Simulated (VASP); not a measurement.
Set up this calculation in VASP 6.6.1, as the native input.

```yaml
Task: single point
Functional: PBE
Potentials_or_basis: VASP PAW PBE potentials, release 64 (Ta_pv)
Cutoff: 500 eV
k_mesh: 30 × 30 × 20
Occupations: gaussian, width 0.1 eV
Spin: no spin polarisation
Dipole_correction: no
Further_INCAR_settings: ALGO = Normal; EDIFF = 1e-06; NBANDS = 18
```

The structure of Ta lies in POSCAR:

```
Ta
1.0
    2.9002948622      0.0000000000      0.0000000000
   -1.4501474311      2.5117290291      0.0000000000
    0.0000000000      0.0000000000      5.1425298927
Ta
2
Direct
    0.0000000000      0.0000000000      0.0000000000
    0.3333333333      0.6666666667      0.5000000000
```

This isn't the form of Ta at room conditions, which is bcc.

These files were run (other wordings do the same):

INCAR

```
SYSTEM = Ta
PREC = Accurate
ENCUT = 500
EDIFF = 1E-6
ISMEAR = 0
SIGMA = 0.1
LREAL = .FALSE.
LASPH = .TRUE.
NELM = 120
ALGO = Normal
ISIF = 2
LWAVE = .FALSE.
LCHARG = .FALSE.
GGA = PE
NBANDS = 18
GGA_COMPAT = .FALSE.
```

KPOINTS

```
Automatic mesh
0
G
  30 30 20
  0 0 0
```

Potentials or basis: VASP PAW PBE potentials, release 64 (Ta_pv).

Command:

```bash
$ cat potpaw_PBE.64/Ta_pv/POTCAR > POTCAR
$ mpirun -np 1 vasp_std > vasp.out
```

It gave:

| Quantity | Value |
| --- | --- |
| Pressure | 0.1 GPa |
| Band gap on the k mesh | zero (bands 11 and 12 overlap by 2.20 eV) |

Caveat: spin-orbit coupling is left out, which moves the levels of the heavy elements.

Wall time 7.1 min on 1 thread of Oxide Virtual Turin-like Processor, with other jobs on the host, peak memory 0.55 GiB.
